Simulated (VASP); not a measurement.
# Te in VASP: single point with PBE

Aim: the single point of Te with PBE.

All numbers are computed with VASP 6.6.1; they aren't measurements. Logs are shortened: lines on timing, memory, paths and dates and some standing lists are left out, and cuts for length are marked.

**1. The cell of the first run**

The cell holds a slab with vacuum, 1 atom: a = 3.172 Å, b = 3.172 Å, c = 16.000 Å, α = 90.00°, β = 90.00°, γ = 120.00°.

**2. Single point, PBE**

Input file POSCAR:

```
Te
1.0
    3.1717046360      0.0000000000      0.0000000000
   -1.5858523180      2.7467767881      0.0000000000
    0.0000000000      0.0000000000     16.0000000000
Te
1
Direct
    0.0000000000      0.0000000000      0.5000000000
```

Input file INCAR.step1:

```
SYSTEM = Te
ALGO = Normal ; DIPOL = 0.5 0.5 0.500
EDIFF = 1E-6 ; ENCUT = 520
GGA = PE ; IDIPOL = 3
ISIF = 2 ; ISMEAR = -1
LASPH = .True. ; LCHARG = .True.
LDIPOL = .True. ; LREAL = .False.
LWAVE = .False. ; NBANDS = 9
NELM = 100 ; PREC = Accurate
SIGMA = 0.05
```

Input file KPOINTS.step1:

```
k-points
0
Gamma
  15 15 1
  0 0 0
```

Input file INCAR.step2:

```
SYSTEM = Te
ALGO = Normal ; DIPOL = 0.5 0.5 0.500
EDIFF = 1E-6 ; ENCUT = 520
GGA = PE ; ICHARG = 11
IDIPOL = 3 ; ISIF = 2
ISMEAR = -5 ; LASPH = .True.
LCHARG = .False. ; LDIPOL = .True.
LORBIT = 10 ; LREAL = .False.
LWAVE = .False. ; NEDOS = 2001
NELM = 100 ; PREC = Accurate
SIGMA = 0.05
```

Input file KPOINTS.step2:

```
k-points
0
Gamma
  23 23 1
  0 0 0
```

Potentials or basis: VASP PAW PBE potentials, release 64 (Te).

Command:

```bash
cat potpaw_PBE.64/Te/POTCAR > POTCAR
cp INCAR.step1 INCAR
cp KPOINTS.step1 KPOINTS
mpirun -np 1 vasp_std > vasp.out
cp INCAR.step2 INCAR
cp KPOINTS.step2 KPOINTS
mpirun -np 1 vasp_std > vasp.out
```

OUTCAR:

```text
SYSTEM = Te
   EDIFF = 1E-6
   ENCUT = 520
   GGA = PE
   ICHARG = 11
   ISIF = 2
   ISMEAR = -5
   LASPH = .True.
   LORBIT = 10
   LREAL = .False.
   NELM = 100
   PREC = Accurate

 ion  position               nearest neighbor table
   1  0.000  0.000  0.500-

  LATTYP: Found a hexagonal cell.
 ALAT       =     3.1717046360
 C/A-ratio  =     5.0446059253

  Lattice vectors:

 A1 = (   3.1717046360,   0.0000000000,   0.0000000000)
 A2 = (  -1.5858523180,   2.7467767881,   0.0000000000)
 A3 = (   0.0000000000,   0.0000000000,  16.0000000000)

Analysis of symmetry for initial positions (statically):
=====================================================================
 Subroutine PRICEL returns:
 Original cell was already a primitive cell.

 Routine SETGRP: Setting up the symmetry group for a
 hexagonal supercell.

 Subroutine GETGRP returns: Found 24 space group operations
 (whereof 24 operations were pure point group operations)
 out of a pool of 24 trial point group operations.

The static configuration has the point symmetry D_6h.

Analysis of symmetry for dynamics (positions and initial velocities):
=====================================================================
 Subroutine PRICEL returns:
 Original cell was already a primitive cell.

 Routine SETGRP: Setting up the symmetry group for a
 hexagonal supercell.

 Subroutine GETGRP returns: Found 24 space group operations
 (whereof 24 operations were pure point group operations)
 out of a pool of 24 trial point group operations.

The dynamic configuration has the point symmetry D_6h.

 Subroutine INISYM returns: Found 24 space group operations
 (whereof 24 operations are pure point group operations),
 and found     1 'primitive' translations

----------------------------------------------------------------------------------------

                                     Primitive cell

  volume of cell :     139.3914

  direct lattice vectors                    reciprocal lattice vectors
     3.171704636  0.000000000  0.000000000     0.315287870  0.182031537  0.000000000
    -1.585852318  2.746776788  0.000000000     0.000000000  0.364063074  0.000000000
     0.000000000  0.000000000 16.000000000     0.000000000  0.000000000  0.062500000

  length of vectors
     3.171704636  3.171704636 16.000000000     0.364063074  0.364063074  0.062500000

  position of ions in fractional coordinates (direct lattice)
     0.000000000  0.000000000  0.500000000

  ion indices of the primitive-cell ions
   primitive index   ion index
                 1           1

----------------------------------------------------------------------------------------

 KPOINTS: k-points

Automatic generation of k-mesh.
 Grid dimensions read from file:
 generate k-points for:   23   23    1

 Generating k-lattice:

  Cartesian coordinates                     Fractional coordinates (reciprocal lattice)
     0.013708168  0.007914415  0.000000000     0.043478261  0.000000000  0.000000000
     0.000000000  0.015828829  0.000000000     0.000000000  0.043478261  0.000000000
     0.000000000  0.000000000  0.062500000     0.000000000  0.000000000  1.000000000

  Length of vectors
     0.015828829  0.015828829  0.062500000

  Shift w.r.t. Gamma in fractional coordinates (k-lattice)
     0.000000000  0.000000000  0.000000000

 TETIRR: Found    276 inequivalent tetrahedra from     3174

 Subroutine IBZKPT returns following result:
 ===========================================

 Found     56 irreducible k-points:

 Following reciprocal coordinates:
            Coordinates               Weight
  0.000000  0.000000  0.000000      1.000000
  0.043478  0.000000  0.000000      6.000000
  0.086957 -0.000000  0.000000      6.000000
  0.130435 -0.000000  0.000000      6.000000
  0.173913 -0.000000  0.000000      6.000000
  0.217391 -0.000000  0.000000      6.000000
[... 16 lines left out ...]
  0.478261  0.043478  0.000000      6.000000
  0.086957  0.086957  0.000000      6.000000
 [... further k-points ...]
   k-points           NKPTS =     56   k-points in BZ     NKDIM =     56   number of bands    NBANDS=      7
   number of dos      NEDOS =   2001   number of ions     NIONS =      1
   total plane-waves  NPLWV =  69120
   dimension x,y,z NGX =    24 NGY =   24 NGZ =  120
   dimension x,y,z NGXF=    48 NGYF=   48 NGZF=  240
   ions per type =               1
   NGX,Y,Z   is equivalent  to a cutoff of  12.58, 12.58, 12.47 a.u.
   NGXF,Y,Z  is equivalent  to a cutoff of  25.16, 25.16, 24.94 a.u.
 SYSTEM =  Te
   PREC   = accura    normal or accurate (medium, high low for compatibility)
   ISTART =      0    job   : 0-new  1-cont  2-samecut
   ICHARG =     11    charge: 1-file 2-atom 10-const
   ISPIN  =      1    spin polarized calculation?
   LNONCOLLINEAR =      F non collinear calculations
   LSORBIT =      F    spin-orbit coupling
   LASPH  =      T    aspherical Exc in radial PAW
   ENCUT  =  520.0 eV  38.22 Ry    6.18 a.u.   5.90  5.90 29.75*2*pi/ulx,y,z
   NELM   =    100;   NELMIN=  2; NELMDL=  0     # of ELM steps
   EDIFF  = 0.1E-05   stopping-criterion for ELM
   LREAL  =      F    real-space projection
   EDIFFG = 0.1E-04   stopping-criterion for IOM
   NSW    =      0    number of steps for IOM
   IBRION =     -1    ionic relax: 0-MD 1-quasi-New 2-CG
   NFREE  =      0    steps in history (QN), initial steepest desc. (CG)
   ISIF   =      2    stress and relaxation
   ISYM   =      2    0-nonsym 1-usesym 2-fastsym
   POTIM  = 0.5000    time-step for ionic-motion
   TEBEG  =    0.0;   TEEND  =   0.0 temperature during run
   PSTRESS=    0.0 pullay stress
   NELECT =       6.0000    total number of electrons
   NUPDOWN=      -1.0000    fix difference up-down
   EMIN   =  10.00;   EMAX   =-10.00  energy-range for DOS
   EFERMI =   0.00;   METHOD = LEGACY
   ISMEAR =    -5;   SIGMA  =   0.05  broadening in eV -4-tet -1-fermi 0-gaus
   EFERMI_NEDOS =   21; number of points for ismear=-14 and -15
   IALGO  =     38    algorithm
   IMIX   =      4    mixing-type and parameters
     AMIX     =   0.40;   BMIX     =  1.00
     AMIX_MAG =   1.60;   BMIX_MAG =  1.00
  volume/ion in A,a.u.               =     139.39       940.66
  Fermi-wavevector in a.u.,A,eV,Ry     =   0.573737  1.084207  4.478694  0.329175
  Thomas-Fermi vector in A             =   1.615141
   LORBIT       =     10    0 simple, 1 ext, 2 COOP (PROOUT), +10 PAW based schemes
   GGA     = PE    functional components
   LHFCALC =     F    Hartree Fock is set to
   AEXX    =    0.0000 exact exchange contribution
   IVDW    =     0    specifies the selected vdW correction
   LEPSILON=     F    determine dielectric tensor
   LRPA    =     F    only Hartree local field effects (RPA)
 non-spin polarized calculation
 Fermi weights with tetrahedron method with Bloechl corrections
  energy-cutoff  :      520.00
  volume of cell :      139.39
 maximum number of plane-waves:      3778
 NGX is ok and might be reduce to    24

 number of electron       6.0000001 magnetization

 dipolmoment           0.000000      0.000000     -0.000000 electrons x Angstroem

 Free energy of the ion-electron system (eV)
  ---------------------------------------------------
  ext. energy  EPLUGINS =         0.00000000
  ---------------------------------------------------
  free energy    TOTEN  =        -2.67960929 eV

  energy without entropy =       -2.67960929  energy(sigma->0) =       -2.67960929

 E-fermi :  -2.7652     XC(G=0):  -2.8064

 val. band max:       -2.7930104050   @ k =   0.4348   0.1304   0.0000
 cond. band min:      -2.7675366192   @ k =   0.3478   0.1304   0.0000
 fundamental gap:      0.0254737858
 Fermi energy:        -2.7652428397

 k-point     1 :       0.0000    0.0000    0.0000
  band No.  band energies     occupation
      1     -15.7791      2.00000
      2      -5.8947      2.00000
      3       1.1714      0.00000
      4       1.8378      0.00000
      5       1.8378      0.00000
      6       2.4609      0.00000
      7       2.9416      0.00000

 k-point     2 :       0.0435    0.0000    0.0000
  band No.  band energies     occupation
      1     -15.7434      2.00000
      2      -5.8599      2.00000
      3       1.2072      0.00000
      4       1.5231      0.00000
      5       1.7463      0.00000
      6       2.4975      0.00000
      7       2.9794      0.00000

 k-point     3 :       0.0870   -0.0000    0.0000
  band No.  band energies     occupation
      1     -15.6366      2.00000
      2      -5.7559      2.00000
      3       0.7111      0.00000
      4       1.3202      0.00000
      5       1.4961      0.00000
      6       2.6072      0.00000
      7       3.0921      0.00000

 k-point     4 :       0.1304   -0.0000    0.0000
  band No.  band energies     occupation
      1     -15.4596      2.00000
      2      -5.5843      2.00000
      3      -0.3611      0.00000
      4       1.1418      0.00000
      5       1.5035      0.00000
      6       2.7890      0.00000
      7       3.2795      0.00000

 k-point     5 :       0.1739   -0.0000    0.0000
  band No.  band energies     occupation
      1     -15.2138      2.00000
      2      -5.3480      2.00000
      3      -1.5425      0.00000
      4       0.7390      0.00000
      5       1.7607      0.00000
      6       3.0407      0.00000
      7       3.5416      0.00000

 k-point     6 :       0.2174   -0.0000    0.0000
  band No.  band energies     occupation
      1     -14.9019      2.00000
      2      -5.0518      2.00000
      3      -2.7480      0.96583
      4       0.3302      0.00000
      5       2.0916      0.00000
      6       3.3563      0.00000
      7       3.8783      0.00000

 k-point     7 :       0.2609   -0.0000    0.0000
  band No.  band energies     occupation
      1     -14.5286      2.00000
      2      -4.7030      2.00000
      3      -3.9287      2.00710
      4      -0.0555      0.00000
      5       2.4958      0.00000
      6       3.7164      0.00000
      7       4.2889      0.00000
[... 121 lines left out ...]
 k-point    20 :       0.3478    0.0435    0.0000
  band No.  band energies     occupation
      1     -13.3784      2.00000
      2      -6.5372      2.00000
      3      -3.6784      2.00000
      4      -1.0737      0.00000
      5       3.5473      0.00000
      6       3.8530      0.00000
      7       4.6725      0.00000

 k-point    21 :       0.3913    0.0435    0.0000
  band No.  band energies     occupation
      1     -12.9241      2.00000
      2      -7.3520      2.00000
      3      -3.3049      2.00000
      4      -1.2647      0.00000
      5       2.9495      0.00000
      6       4.4674      0.00000
      7       4.5589      0.00000

 k-point    22 :       0.4348    0.0435    0.0000
  band No.  band energies     occupation
      1     -12.5670      2.00000
      2      -7.9272      2.00000
      3      -3.0299      2.00000
      4      -1.3807      0.00000
      5       2.5156      0.00000
      6       4.4144      0.00000
      7       5.2416      0.00000

 k-point    23 :       0.4783    0.0435    0.0000
  band No.  band energies     occupation
      1     -12.4250      2.00000
      2      -8.1422      2.00000
      3      -2.9263      2.00000
      4      -1.4197      0.00000
      5       2.3567      0.00000
      6       4.3836      0.00000
      7       5.8795      0.00000

 k-point    24 :       0.0870    0.0870    0.0000
  band No.  band energies     occupation
      1     -15.3539      2.00000
      2      -5.4824      2.00000
      3      -0.7607      0.00000
      4       0.6848      0.00000
      5       1.6138      0.00000
      6       2.8975      0.00000
      7       3.3920      0.00000

 [... further k-points ...]

------------------------ aborting loop because EDIFF is reached ----------------------------------------

 vacuum level on the upper side and lower side of the slab       (xc-potential included)        -0.010        -0.010

  FORCE on cell =-STRESS in cart. coord.  units (eV):
  Direction    XX          YY          ZZ          XY          YZ          ZX
  --------------------------------------------------------------------------------------
  -------------------------------------------------------------------------------------
  Total       -0.0165239     -0.0165239     -0.0805889      0.0000000      0.0000000      0.0000000
  in kB       -0.1899274     -0.1899274     -0.9262964      0.0000000      0.0000000      0.0000000
  external PRESSURE =      -0.4353837 kB  Pullay stress =       0.0000000 kB

 VOLUME and BASIS-vectors are now :
 -----------------------------------------------------------------------------
  energy-cutoff  :      520.00
  volume of cell :      139.39
      direct lattice vectors                 reciprocal lattice vectors
     3.171704636  0.000000000  0.000000000     0.315287870  0.182031537  0.000000000
    -1.585852318  2.746776788  0.000000000     0.000000000  0.364063074  0.000000000
     0.000000000  0.000000000 16.000000000     0.000000000  0.000000000  0.062500000

 POSITION                                       TOTAL-FORCE (eV/Angst)
 -----------------------------------------------------------------------------------
      0.00000      0.00000      8.00000        -0.000000      0.000000      0.000000
 -----------------------------------------------------------------------------------
    total drift:                               -0.000000     -0.000000     -0.000000

  FREE ENERGIE OF THE ION-ELECTRON SYSTEM (eV)
  ---------------------------------------------------
  free  energy   TOTEN  =        -2.6796092914 eV

  energy  without entropy=       -2.6796092914  energy(sigma->0) =       -2.67960929

 vacuum level on the upper side and lower side of the slab         2.609         2.609

 total charge

# of ion       s       p       d       tot
------------------------------------------
    1        1.435   1.777   0.041   3.253
```

Run time: 32 s. Hardware: 1 thread of Intel Xeon Platinum 8488C (Sapphire Rapids), shared host; peak memory 0.25 GiB.

Results:

| Quantity | Value |
| --- | --- |
| Valence electrons inside the program's atomic spheres | Te 3.25 |

Caveat: spin-orbit coupling is left out, which moves the levels of the heavy elements.
